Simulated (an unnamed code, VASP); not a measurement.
WSe2: VASP beside the unnamed code

The input INCAR:

```
PREC = Accurate ; ENCUT = 400
EDIFF = 1E-6 ; ISMEAR = 0
SIGMA = 0.04 ; LREAL = F
LASPH = T ; NELM = 120
ALGO = Normal ; ISIF = 2
LWAVE = F ; LCHARG = F
LDIPOL = T ; IDIPOL = 3
DIPOL = 0.5 0.5 0.428 ; GGA = PS
IVDW = 13 ; NBANDS = 20
GGA_COMPAT = F ; NELMDL = -8
```

Contents of KPOINTS:

```
regular mesh
0
Gamma
  12 12 1
```

POSCAR

```
WSe2
1.0
    3.2137710418      0.0000000000      0.0000000000
   -1.6068855209      2.7832073642      0.0000000000
    0.0000000000      0.0000000000     21.5600000000
Se W
2 1
Direct
    0.6666666667      0.3333333333      0.3497724559
    0.6666666667      0.3333333333      0.5067984804
    0.3333333333      0.6666666667      0.4282110258
```

Input for the unnamed code:

```yaml
crystal:
  lattice:
    - [3.2137711553, 0.0, 0.0]
    - [-1.6068855777, 2.7832074624, 0.0]
    - [0.0, 0.0, 21.56]
  atoms:
    - { symbol: Se, position: [0.6666666667, 0.3333333333, 0.3497724596] }
    - { symbol: W, position: [0.3333333333, 0.6666666667, 0.4282110275] }
    - { symbol: Se, position: [0.6666666667, 0.3333333333, 0.5067984799] }
basis:
  ecutwfc: 420
kpoints:
  mp_grid: { grid: [12, 12, 1] }
hamiltonian:
  xc: pbesol
  dispersion: d4
  pseudopotentials: { kind: paw, paw: { folder: soft_1 } }
scf:
  occupations: { method: gaussian, width: 0.04 }
  n_extra_bands: 7
  max_iter: 160
output:
  forces: true
  eigenvalues: true
  write_density: true
  write_potential: true
  elf: true
  volumetric_format: npy
efield:
  axis: 3
  dipole_correction: true
```

Alike in both runs: task single point; functional PBEsol; dispersion D4; k mesh 12 × 12 × 1; occupations gaussian, width 0.04 eV; no spin polarisation.

|  | VASP | unnamed code |
| --- | --- | --- |
| version | VASP 6.6.1 | unnamed code |
| potentials or method | VASP PAW PBE potentials, release 64 (Se, W_sv), cutoff 400 eV | scalar-relativistic, plane waves, PAW |
| valence electrons in the cell | 26 | 46 |

The unnamed code gave:

| Item | Value |
| --- | --- |
| gap on the k mesh at the Fermi level (eV) | 1.59 |
| least direct gap on the mesh (eV) | 1.94 |
| rms of the force components (eV/Å) | 0.021 |

Question: Which values does VASP return?

Answer: gap on the k mesh at the Fermi level (eV): 1.60; least direct gap on the mesh (eV): 1.94; rms of the force components (eV/Å): 0.032.

VASP's potentials were made for PBE, not for PBEsol, and the unnamed code warns of the same on its side. VASP's potentials hold 26 valence electrons a cell and the unnamed code's 46, so a difference there can come from the potentials and not from the codes.

Neither program's run includes spin-orbit coupling.

How long it took:

|  | VASP | unnamed code |
| --- | --- | --- |
| wall time | not given | 4.5 s |
| run on | 1 core | 2 threads |
| processor | Intel Xeon Platinum 8375C (Ice Lake) | Intel Xeon Platinum 8488C (Sapphire Rapids) |
| launch command | `mpirun -np 1 vasp_std > vasp.out` | `dft run input.yaml --threads 2 --pin off --max-ram 5120MiB --backend cpu --events-out ev --progress --plain --runs-dir out` |

Each time is that of a single run on a host shared with other jobs, which can slow it. A time includes anything else that the run computed. The unnamed code was a development build.
